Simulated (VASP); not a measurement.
Write the native input for VASP 6.6.1 that does the following.

```
Task                   : single point
Functional             : r2SCAN
Potentials or basis    : VASP PAW PBE potentials, release 64 (Cd, S)
Cutoff                 : 520 eV
k mesh                 : 8 × 8 × 8
Occupations            : fermi-dirac, width 0.02 eV
Spin                   : non-collinear spin, zero start, spin-orbit coupling
Starting moments       : [[0.0, 0.0, 0.0], [0.0, 0.0, 0.0]] μB
Dipole correction      : no
Further INCAR settings : ALGO = Normal; EDIFF = 1e-07; NBANDS = 30
```

The system is CdS.

```
CELL_PARAMETERS angstrom
0.00000 3.02739 3.02739
3.02739 0.00000 3.02739
3.02739 3.02739 0.00000
ATOMIC_POSITIONS crystal
Cd 0.00000 0.00000 0.00000
S 0.25000 0.25000 0.25000
```

This cell differs from its parent crystal: strain +3.0%.

The input as run:

POSCAR

```
CdS
1.0
    0.0000000000      3.0273912883      3.0273912883
    3.0273912883      0.0000000000      3.0273912883
    3.0273912883      3.0273912883      0.0000000000
Cd S
1 1
Direct
    0.0000000000      0.0000000000      0.0000000000
    0.2500000000      0.2500000000      0.2500000000
```

INCAR.step1

```
SYSTEM = CdS
PREC     = Accurate       ! precision mode
ENCUT    = 520            ! plane-wave cutoff, eV
ISMEAR   = -1             ! smearing method
SIGMA    = 0.02           ! smearing width, eV
LREAL    = .False.        ! projectors in reciprocal space
LASPH    = .True.         ! aspherical terms in the spheres
NELM     = 150            ! most SCF steps
MAGMOM   = 0 0 0 0 0 0    ! initial moments
LSORBIT  = .True.         ! spin-orbit coupling
GGA_COMPAT= .False.      
NBANDS   = 30             ! bands
GGA      = PE             ! functional
ALGO     = Normal         ! electronic algorithm
EDIFF    = 1E-4           ! SCF threshold, eV
LWAVE    = .True.         ! write WAVECAR
LCHARG   = .False.        ! write CHGCAR
```

INCAR.step2

```
SYSTEM = CdS
PREC     = Accurate       ! precision mode
ENCUT    = 520            ! plane-wave cutoff, eV
EDIFF    = 1E-7           ! SCF threshold, eV
ISMEAR   = -1             ! smearing method
SIGMA    = 0.02           ! smearing width, eV
LREAL    = .False.        ! projectors in reciprocal space
LASPH    = .True.         ! aspherical terms in the spheres
NELM     = 150            ! most SCF steps
ALGO     = Normal         ! electronic algorithm
ISIF     = 2              ! what is computed and relaxed
LWAVE    = .False.        ! write WAVECAR
LCHARG   = .True.         ! write CHGCAR
MAGMOM   = 0 0 0 0 0 0    ! initial moments
LORBIT   = 11             ! projections on sites
LSORBIT  = .True.         ! spin-orbit coupling
GGA_COMPAT= .False.      
LORBMOM  = .True.       
METAGGA  = R2SCAN         ! meta-GGA
LMIXTAU  = .True.       
LVHAR    = .True.       
NBANDS   = 30             ! bands
ISTART   = 1
```

KPOINTS

```
Automatic mesh
0
Gamma
  8 8 8
  0 0 0
```

Potentials or basis: VASP PAW PBE potentials, release 64 (Cd, S).

Run with:

```bash
$ cat potpaw_PBE.64/Cd/POTCAR potpaw_PBE.64/S/POTCAR > POTCAR
$ cp INCAR.step1 INCAR
$ mpirun -np 1 vasp_ncl > vasp.out
$ cp INCAR.step2 INCAR
$ mpirun -np 1 vasp_ncl > vasp.out
```

Results of the run:

The pressure is -4.2 GPa, the net moment is 0.00 μB per cell and the valence electrons inside the program's atomic spheres are Cd 10.23; S 3.70.

Caveat: the cell differs from its parent crystal (strain +3.0%); the cell stands under tension; the structure was generated, so it needn't be the stable form of CdS; the PAW data sets were made with another functional, which shifts forces and pressure a little.

Run time: 12 min on 1 thread of Intel(R) Xeon(R) 6975P-C (Granite Rapids) (shared host), peak memory 0.42 GiB.
